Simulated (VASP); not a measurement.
# SnS2 (P-3m1) in VASP: relaxation of shape and atoms at fixed volume with r2SCAN

Aim: the relaxation of shape and atoms at fixed volume of SnS2 with r2SCAN.

Everything below comes from runs of VASP 6.6.1. Logs are shortened: lines on timing, memory, paths and dates and some standing lists are left out, and cuts for length are marked.

## (1) The cell of the first run

The structure is trigonal, space group P-3m1 (No. 164). The conventional cell has a = 3.713 Å, b = 3.713 Å, c = 6.501 Å, α = 90.00°, β = 90.00°, γ = 120.00°. Sn (site symmetry -3m) has 6 S at 2.60 Å within 3.4 Å. Within 3.4 Å of S (site symmetry 3m) lie 3 Sn at 2.60 Å.

## (2) Relaxation of shape and atoms at fixed volume, r2SCAN (25.87 Å³/atom)

File POSCAR:

```
SnS2
1.0
    3.7125529606      0.0000000000      0.0000000000
   -1.8562764803      3.2151651768      0.0000000000
    0.0000000000      0.0000000000      6.5009639748
Sn S
1 2
Direct
    0.0000000000      0.0000000000      0.0000000000
    0.3333333333      0.6666666667      0.2270144890
    0.6666666667      0.3333333333      0.7729855110
```

File INCAR.step1:

```
SYSTEM = SnS2
PREC = Accurate ; ENCUT = 550
ISMEAR = 0 ; SIGMA = 0.02
LREAL = .False. ; LASPH = .True.
NELM = 120 ; GGA = PE
ALGO = Normal ; EDIFF = 1E-5
LWAVE = .True. ; LCHARG = .False.
GGA_COMPAT = .False. ; IBRION = 2
ISIF = 3 ; EDIFFG = -0.005
NELMIN = 4 ; NSW = 100
```

File INCAR.step2:

```
SYSTEM = SnS2
PREC = Accurate ; ENCUT = 550
EDIFF = 1E-7 ; ISMEAR = 0
SIGMA = 0.02 ; LREAL = .False.
LASPH = .True. ; NELM = 120
ALGO = Normal ; ISIF = 4
LWAVE = .False. ; LCHARG = .False.
METAGGA = R2SCAN ; LMIXTAU = .True.
IBRION = 2 ; NSW = 50
EDIFFG = -0.01 ; ISTART = 1
GGA_COMPAT = .False. ; NELMIN = 4
```

File KPOINTS:

```
regular mesh
0
Gamma
  12 12 6
  0 0 0
```

Potentials or basis: VASP PAW PBE potentials, release 64 (Sn_d, S).

The run is started by

```
> cat potpaw_PBE.64/Sn_d/POTCAR potpaw_PBE.64/S/POTCAR > POTCAR
> cp INCAR.step1 INCAR
> mpirun -np 1 vasp_std > vasp.out
> cp INCAR.step2 INCAR
> mpirun -np 1 vasp_std > vasp.out
```

OUTCAR:

```text
SYSTEM = SnS2
   PREC = Accurate
   ENCUT = 550
   EDIFF = 1E-7
   ISMEAR = 0
   LREAL = .False.
   LASPH = .True.
   NELM = 120
   ISIF = 4
   METAGGA = R2SCAN
   IBRION = 2
   NSW = 50
   EDIFFG = -0.01
   ISTART = 1
   NELMIN = 4

 ion  position               nearest neighbor table
   1  0.000  0.000  0.000-   2 2.60   3 2.60   3 2.60   2 2.60   3 2.60   2 2.60
   2  0.333  0.667  0.227-   1 2.60   1 2.60   1 2.60
   3  0.667  0.333  0.773-   1 2.60   1 2.60   1 2.60

  LATTYP: Found a hexagonal cell.
 ALAT       =     3.7125529606
 C/A-ratio  =     1.7510764274

  Lattice vectors:

 A1 = (   3.7125529606,   0.0000000000,   0.0000000000)
 A2 = (  -1.8562764803,   3.2151651768,   0.0000000000)
 A3 = (   0.0000000000,   0.0000000000,   6.5009639748)

Analysis of symmetry for initial positions (statically):
=====================================================================
 Subroutine PRICEL returns:
 Original cell was already a primitive cell.

 Routine SETGRP: Setting up the symmetry group for a
 hexagonal supercell.

 Subroutine GETGRP returns: Found 12 space group operations
 (whereof 12 operations were pure point group operations)
 out of a pool of 24 trial point group operations.

The static configuration has the point symmetry D_3d.

Analysis of symmetry for dynamics (positions and initial velocities):
=====================================================================
 Subroutine PRICEL returns:
 Original cell was already a primitive cell.

 Routine SETGRP: Setting up the symmetry group for a
 hexagonal supercell.

 Subroutine GETGRP returns: Found 12 space group operations
 (whereof 12 operations were pure point group operations)
 out of a pool of 24 trial point group operations.

The dynamic configuration has the point symmetry D_3d.

 Subroutine INISYM returns: Found 12 space group operations
 (whereof 12 operations are pure point group operations),
 and found     1 'primitive' translations

----------------------------------------------------------------------------------------

                                     Primitive cell

  volume of cell :      77.5986

  direct lattice vectors                    reciprocal lattice vectors
     3.712552961  0.000000000  0.000000000     0.269356427  0.155513006  0.000000000
    -1.856276480  3.215165177  0.000000000     0.000000000  0.311026011  0.000000000
     0.000000000  0.000000000  6.500963975     0.000000000  0.000000000  0.153823341

  length of vectors
     3.712552961  3.712552961  6.500963975     0.311026011  0.311026011  0.153823341

  position of ions in fractional coordinates (direct lattice)
     0.000000000  0.000000000  0.000000000
     0.333333333  0.666666667  0.227014489
     0.666666667  0.333333333  0.772985511

  ion indices of the primitive-cell ions
   primitive index   ion index
                 1           1
                 2           2
                 3           3

----------------------------------------------------------------------------------------

 KPOINTS: regular mesh

Automatic generation of k-mesh.
 Grid dimensions read from file:
 generate k-points for:   12   12    6

 Generating k-lattice:

  Cartesian coordinates                     Fractional coordinates (reciprocal lattice)
     0.022446369  0.012959417  0.000000000     0.083333333 -0.000000000  0.000000000
     0.000000000  0.025918834  0.000000000     0.000000000  0.083333333  0.000000000
     0.000000000  0.000000000  0.025637224     0.000000000  0.000000000  0.166666667

  Length of vectors
     0.025918834  0.025918834  0.025637224

  Shift w.r.t. Gamma in fractional coordinates (k-lattice)
     0.000000000  0.000000000  0.000000000

 Subroutine IBZKPT returns following result:
 ===========================================

 Found    100 irreducible k-points:

 Following reciprocal coordinates:
            Coordinates               Weight
  0.000000  0.000000  0.000000      1.000000
  0.083333 -0.000000  0.000000      6.000000
  0.166667  0.000000  0.000000      6.000000
  0.250000 -0.000000  0.000000      6.000000
  0.333333  0.000000  0.000000      6.000000
  0.416667  0.000000  0.000000      6.000000
[... 16 lines left out ...]
  0.166667  0.000000  0.166667      6.000000
  0.000000  0.166667  0.166667      6.000000
 [... further k-points ...]
   k-points           NKPTS =    100   k-points in BZ     NKDIM =    100   number of bands    NBANDS=     17
   number of dos      NEDOS =    301   number of ions     NIONS =      3
   total plane-waves  NPLWV =  39200
   dimension x,y,z NGX =    28 NGY =   28 NGZ =   50
   dimension x,y,z NGXF=    56 NGYF=   56 NGZF=  100
   ions per type =               1   2
   NGX,Y,Z   is equivalent  to a cutoff of  12.54, 12.54, 12.79 a.u.
   NGXF,Y,Z  is equivalent  to a cutoff of  25.08, 25.08, 25.57 a.u.
 SYSTEM =  SnS2
   PREC   = accura    normal or accurate (medium, high low for compatibility)
   ISTART =      1    job   : 0-new  1-cont  2-samecut
   ICHARG =      0    charge: 1-file 2-atom 10-const
   ISPIN  =      1    spin polarized calculation?
   LNONCOLLINEAR =      F non collinear calculations
   LSORBIT =      F    spin-orbit coupling
   LASPH  =      T    aspherical Exc in radial PAW
   ENCUT  =  550.0 eV  40.42 Ry    6.36 a.u.   7.10  7.10 12.43*2*pi/ulx,y,z
   NELM   =    120;   NELMIN=  4; NELMDL=  0     # of ELM steps
   EDIFF  = 0.1E-06   stopping-criterion for ELM
   LREAL  =      F    real-space projection
   EDIFFG = -.1E-01   stopping-criterion for IOM
   NSW    =     50    number of steps for IOM
   IBRION =      2    ionic relax: 0-MD 1-quasi-New 2-CG
   NFREE  =      1    steps in history (QN), initial steepest desc. (CG)
   ISIF   =      4    stress and relaxation
   ISYM   =      2    0-nonsym 1-usesym 2-fastsym
   POTIM  = 0.5000    time-step for ionic-motion
   TEBEG  =    0.0;   TEEND  =   0.0 temperature during run
   PSTRESS=    0.0 pullay stress
   NELECT =      26.0000    total number of electrons
   NUPDOWN=      -1.0000    fix difference up-down
   EMIN   =  10.00;   EMAX   =-10.00  energy-range for DOS
   EFERMI =   0.00;   METHOD = LEGACY
   ISMEAR =     0;   SIGMA  =   0.02  broadening in eV -4-tet -1-fermi 0-gaus
   EFERMI_NEDOS =   21; number of points for ismear=-14 and -15
   IALGO  =     38    algorithm
   IMIX   =      4    mixing-type and parameters
     AMIX     =   0.40;   BMIX     =  1.00
     AMIX_MAG =   1.60;   BMIX_MAG =  1.00
  volume/ion in A,a.u.               =      25.87       174.55
  Fermi-wavevector in a.u.,A,eV,Ry     =   1.137055  2.148722 17.590884  1.292894
  Thomas-Fermi vector in A             =   2.273760
   LORBIT       =      0    0 simple, 1 ext, 2 COOP (PROOUT), +10 PAW based schemes
   METAGGA = R2SCAN    functional components
   LHFCALC =     F    Hartree Fock is set to
   AEXX    =    0.0000 exact exchange contribution
   IVDW    =     0    specifies the selected vdW correction
   LEPSILON=     F    determine dielectric tensor
   LRPA    =     F    only Hartree local field effects (RPA)
 conjugate gradient relaxation of ions
 non-spin polarized calculation
 Gauss-broadening in eV      SIGMA  =   0.02
  energy-cutoff  :      550.00
  volume of cell :       77.60
 maximum number of plane-waves:      2301
   NGX = 15   NGY = 15   NGZ = 25

--------------------------------------- Ionic step        1  -------------------------------------------

 number of electron      25.9999996 magnetization

 Free energy of the ion-electron system (eV)
  ---------------------------------------------------
  ext. energy  EPLUGINS =         0.00000000
  ---------------------------------------------------
  free energy    TOTEN  =       -42.21451583 eV

  energy without entropy =      -42.21451583  energy(sigma->0) =      -42.21451583

------------------------ aborting loop because EDIFF is reached ----------------------------------------

  FORCE on cell =-STRESS in cart. coord.  units (eV):
  Direction    XX          YY          ZZ          XY          YZ          ZX
  --------------------------------------------------------------------------------------
  -------------------------------------------------------------------------------------
  Total       -1.1615028     -1.1615028     -1.0033723      0.0000000      0.0000000      0.0000000
  in kB      -23.9815436    -23.9815436    -20.7166230      0.0000000      0.0000000      0.0000000
  external PRESSURE =     -22.8932367 kB  Pullay stress =       0.0000000 kB

 VOLUME and BASIS-vectors are now :
 -----------------------------------------------------------------------------
  energy-cutoff  :      550.00
  volume of cell :       77.60
      direct lattice vectors                 reciprocal lattice vectors
     3.712552961  0.000000000  0.000000000     0.269356427  0.155513006  0.000000000
    -1.856276480  3.215165177  0.000000000     0.000000000  0.311026011  0.000000000
     0.000000000  0.000000000  6.500963975     0.000000000  0.000000000  0.153823341
[... 149 lines left out ...]
 POSITION                                       TOTAL-FORCE (eV/Angst)
 -----------------------------------------------------------------------------------
     -1.83973      3.18651     -0.00000         0.000000      0.000000      0.000000
     -0.00000      2.12434      1.46245        -0.000000      0.000000     -0.010579
      1.83973      1.06217      5.15597         0.000000     -0.000000      0.010579
 -----------------------------------------------------------------------------------
    total drift:                               -0.000000      0.000000     -0.000000

  FREE ENERGIE OF THE ION-ELECTRON SYSTEM (eV)
  ---------------------------------------------------
  free  energy   TOTEN  =       -42.2274720236 eV

  energy  without entropy=      -42.2274720236  energy(sigma->0) =      -42.22747202

--------------------------------------- Ionic step        6  -------------------------------------------

 number of electron      26.0000013 magnetization

 Free energy of the ion-electron system (eV)
  ---------------------------------------------------
  ext. energy  EPLUGINS =         0.00000000
  ---------------------------------------------------
  free energy    TOTEN  =       -42.22747161 eV

  energy without entropy =      -42.22747161  energy(sigma->0) =      -42.22747161

 E-fermi :   2.9138     XC(G=0):  -9.3576

 val. band max:        2.8072354334   @ k =   0.1667   0.0000   0.1667
 cond. band min:       4.7268915441   @ k =   0.5000  -0.0000   0.5000
 fundamental gap:      1.9196561108
 Fermi energy:         2.9138316092

 k-point     1 :       0.0000    0.0000    0.0000
  band No.  band energies     occupation
      1     -18.5887      2.00000
      2     -18.5887      2.00000
      3     -18.5249      2.00000
      4     -18.5037      2.00000
      5     -18.5037      2.00000
      6     -11.1621      2.00000
[... 9 lines left out ...]
     16       8.7374      0.00000
     17       8.7374      0.00000
[... 441 lines left out ...]
 k-point    24 :       0.0000    0.1667    0.1667
  band No.  band energies     occupation
      1     -18.6087      2.00000
      2     -18.5767      2.00000
      3     -18.5168      2.00000
      4     -18.5080      2.00000
      5     -18.4998      2.00000
      6     -10.8456      2.00000
[... 9 lines left out ...]
     16       9.1380      0.00000
     17       9.3692      0.00000

 [... further k-points ...]

------------------------ aborting loop because EDIFF is reached ----------------------------------------

  FORCE on cell =-STRESS in cart. coord.  units (eV):
  Direction    XX          YY          ZZ          XY          YZ          ZX
  --------------------------------------------------------------------------------------
  -------------------------------------------------------------------------------------
  Total       -0.2345097     -0.2345097     -0.2377820     -0.0000000      0.0000000      0.0000000
  in kB       -4.8419199     -4.8419199     -4.9094835     -0.0000000      0.0000000      0.0000000
  external PRESSURE =      -4.8644411 kB  Pullay stress =       0.0000000 kB

 VOLUME and BASIS-vectors are now :
 -----------------------------------------------------------------------------
  energy-cutoff  :      550.00
  volume of cell :       77.60
      direct lattice vectors                 reciprocal lattice vectors
     3.679976266  0.000000000  0.000000000     0.271740883  0.156889672  0.000000000
    -1.839988133  3.186952932 -0.000000000    -0.000000000  0.313779344  0.000000000
     0.000000000  0.000000000  6.616571947    -0.000000000  0.000000000  0.151135665

 POSITION                                       TOTAL-FORCE (eV/Angst)
 -----------------------------------------------------------------------------------
      0.00000      0.00000      0.00000         0.000000      0.000000      0.000000
     -0.00000      2.12464      1.46221         0.000000      0.000000     -0.009859
      1.83999      1.06232      5.15436        -0.000000     -0.000000      0.009859
 -----------------------------------------------------------------------------------
    total drift:                               -0.000000      0.000000     -0.000000

  FREE ENERGIE OF THE ION-ELECTRON SYSTEM (eV)
  ---------------------------------------------------
  free  energy   TOTEN  =       -42.2274716070 eV

  energy  without entropy=      -42.2274716070  energy(sigma->0) =      -42.22747161

 reached required accuracy - stopping structural energy minimisation
```

It took 75 min on 1 thread of Oxide Virtual Turin-like, shared host; peak memory 0.28 GiB.

Results:

- Free energy: -42.2275 eV
- Energy gained by relaxing: 4.3 meV/atom
- Ionic steps: 6
- Pressure after relaxing: -0.5 GPa
- Largest force after relaxing: 0.010 eV/Å
- Band gap on the k mesh: 1.92 eV (least direct gap 2.20 eV)

Forces in eV/Å, atoms in the order of the input:
```
Sn   0.000  0.000  0.000
S    0.000  0.000 -0.010
S    0.000  0.000  0.010
```

The path:
```tsv
step	energy change (eV)	largest force (eV/Å)	pressure (GPa)	volume (Å³)
1	0.0000	0.2784	-2.29	77.60
2	-0.0062	0.1493	-1.74	77.60
3	-0.0094	0.0229	-1.01	77.60
4	-0.0123	0.0040	-0.70	77.60
5	-0.0130	0.0106	-0.48	77.60
6	-0.0130	0.0099	-0.49	77.60
```

Final structure:
```xyz
3
Lattice="3.6800 0.0000 0.0000 -1.8400 3.1870 0.0000 0.0000 0.0000 6.6166" Properties=species:S:1:pos:R:3 pbc="T T T"
Sn    0.0000    0.0000    0.0000
S     0.0000    2.1246    1.4622
S     1.8400    1.0623    5.1544
```

Caveat: the PAW data sets were made with another functional, which shifts forces and pressure a little; spin-orbit coupling is left out, which moves the levels of the heavy elements.
